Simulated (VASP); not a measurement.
## BiS2N: single point with r2SCAN

Crystal: BiS2N.

```
CELL_PARAMETERS angstrom
1.93998 3.36014 0.00000
-1.93998 3.36014 0.00000
0.00000 -2.24010 5.48630
ATOMIC_POSITIONS crystal
N 0.50000 0.50000 0.50000
Bi 0.00000 0.00000 0.00000
S 0.23486 0.23486 0.70457
S 0.76514 0.76514 0.29543
```

* Program: VASP 6.6.1
* Task: single point
* Functional: r2SCAN
* Potentials or basis: VASP PAW PBE potentials, release 64 (N, Bi_d, S)
* Cutoff: 520 eV
* k mesh: 7 × 7 × 7
* Occupations: methfessel-paxton, width 0.0203 eV
* Spin: no spin polarisation
* Dipole correction: no
* Further INCAR settings: ALGO = Normal; EDIFF = 1e-06; NBANDS = 24

| Property | Result |
| --- | --- |
| Pressure | 0.0 GPa |
| Band gap on the k mesh | zero (bands 16 and 17 overlap by 2.00 eV) |

Levels at points of the mesh, in eV from the Fermi level:
| k point | band 13 | band 14 | band 15 | band 16 | band 17 | band 18 | band 19 | band 20 |
| --- | --- | --- | --- | --- | --- | --- | --- | --- |
| (0.00, 0.00, 0.00) | -2.50 | -1.91 | -1.66 | -1.51 | -0.95 | -0.95 | 3.06 | 3.96 |

It took 3.6 min on 1 thread of Intel Xeon 8481C (shared host), peak memory 0.25 GiB.

Caveat: the PAW data sets were made with another functional, which shifts forces and pressure a little; spin-orbit coupling is left out, which moves the levels of the heavy elements.
